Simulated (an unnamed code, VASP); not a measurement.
# BaTiO3 in VASP and in the unnamed code

File INCAR:

```
SYSTEM = BaTiO3
  PREC = Accurate
  ENCUT = 1340
  EDIFF = 1E-6
  ISMEAR = -1
  SIGMA = 0.019
  LREAL = .FALSE.
  LASPH = .TRUE.
  NELM = 200
  ALGO = Normal
  ISIF = 2
  LWAVE = .FALSE.
  LCHARG = .FALSE.
  LMAXMIX = 4
  LDAU = .TRUE.
  LDAUTYPE = 2
  LDAUL = -1 2 -1
  LDAUU = 0 3.24 0
  LDAUJ = 0 0 0
  LDAUPRINT = 1
  GGA = PE
  NBANDS = 51
  GGA_COMPAT = .FALSE.
```

Contents of KPOINTS:

```
regular mesh
0
G
  5 7 5
  0 0 0
```

The input POSCAR:

```
BaTiO3
1.0
   -3.9477142800      0.0000000000     -3.9477142800
    0.0000000000     -3.9477142800      0.0000000000
   -3.9477142800      0.0000000000      3.9477142800
Ba Ti O
2 2 6
Direct
    0.0000000000      0.0000000000      0.0000000000
    0.5000000000      0.0000000000      0.5000000000
    0.0000000000      0.5000000000      0.5000000000
    0.5000000000      0.5000000000      0.0000000000
    0.7500000000      0.5000000000      0.2500000000
    0.2500000000      0.5000000000      0.7500000000
    0.0000000000      0.0000000000      0.5000000000
    0.5000000000      0.0000000000      0.0000000000
    0.7500000000      0.5000000000      0.7500000000
    0.2500000000      0.5000000000      0.2500000000
```

Input for the unnamed code:

```yaml
crystal:
  lattice:
    - [3.94771428, 0.0, 3.94771428]
    - [0.0, 3.94771428, 0.0]
    - [3.94771428, 0.0, -3.94771428]
  atoms:
    - { symbol: Ba, position: [0.0, 0.0, 0.0] }
    - { symbol: Ba, position: [0.5, 0.0, 0.5] }
    - { symbol: Ti, position: [0.0, 0.5, 0.5] }
    - { symbol: Ti, position: [0.5, 0.5, 0.0] }
    - { symbol: O, position: [0.25, 0.5, 0.75] }
    - { symbol: O, position: [0.75, 0.5, 0.25] }
    - { symbol: O, position: [0.0, 0.0, 0.5] }
    - { symbol: O, position: [0.5, 0.0, 0.0] }
    - { symbol: O, position: [0.25, 0.5, 0.25] }
    - { symbol: O, position: [0.75, 0.5, 0.75] }
  symmetry: { tolerance: 0.0003 }
kpoints:
  mp_grid: { grid: [5, 7, 5], shift: [0, 0, 0] }
  band_path:
    path:
      - [0.0, 0.0, 0.0]
      - [0.0, 0.5, 0.0]
      - [0.5, 0.5, 0.5]
      - [0.0, 0.0, 0.0]
      - [1.0, 0.5, 0.0]
      - [0.0, 0.5, 0.0]
    npoints: 10
magnetization:
  spin_polarized: false
scf:
  occupations: { method: fermi_dirac, width: 0.019 }
  lower_state_search: "off"
  max_iter: 200
hamiltonian:
  pseudopotentials: { kind: paw }
  xc: pbe
  hubbard:
    projectors: all-electron-ortho-atomic
    sites: [{ species: Ti, l: d, u_eff: 3.24 }]
basis:
  ecutwfc: 420
  fft_grid_basis: typed
output:
  forces: true
  stress: true
  eigenvalues: true
  bader: true
  populations: true
  elf: true
  write_potential: true
  volumetric_format: npy
  dos:
    e_range: [-12, 8]
    de: 0.05
    projected: { site_lists: { Ba: [Ba], O: [O], Ti: [Ti] } }
checkpoint:
  read: saved_state
```

Alike in both runs: task single point; functional PBE; k mesh 5 × 7 × 5; occupations fermi-dirac, width 0.019 eV; no spin polarisation; Hubbard terms Ti d U = 3.24 eV.

```csv
,VASP,unnamed code
version,VASP 6.6.1,unnamed code
potentials or method,"VASP PAW PBE potentials, release 64 (Ba_sv, Ti_sv, O_h)",PAW plane waves
plane-wave cutoff (eV),1340,420
valence electrons in the cell,80,80
```

|  | VASP | unnamed code | unnamed code less VASP |
| --- | --- | --- | --- |
| gap on the k mesh at the Fermi level (eV) | 2.22 | 2.27 | +0.048 |
| pressure (GPa) | 14.8 | 11.0 | -3.78 |

The programs project onto different local orbitals, so the same U acts differently, and such runs can settle in different states.

Neither program's run includes spin-orbit coupling.
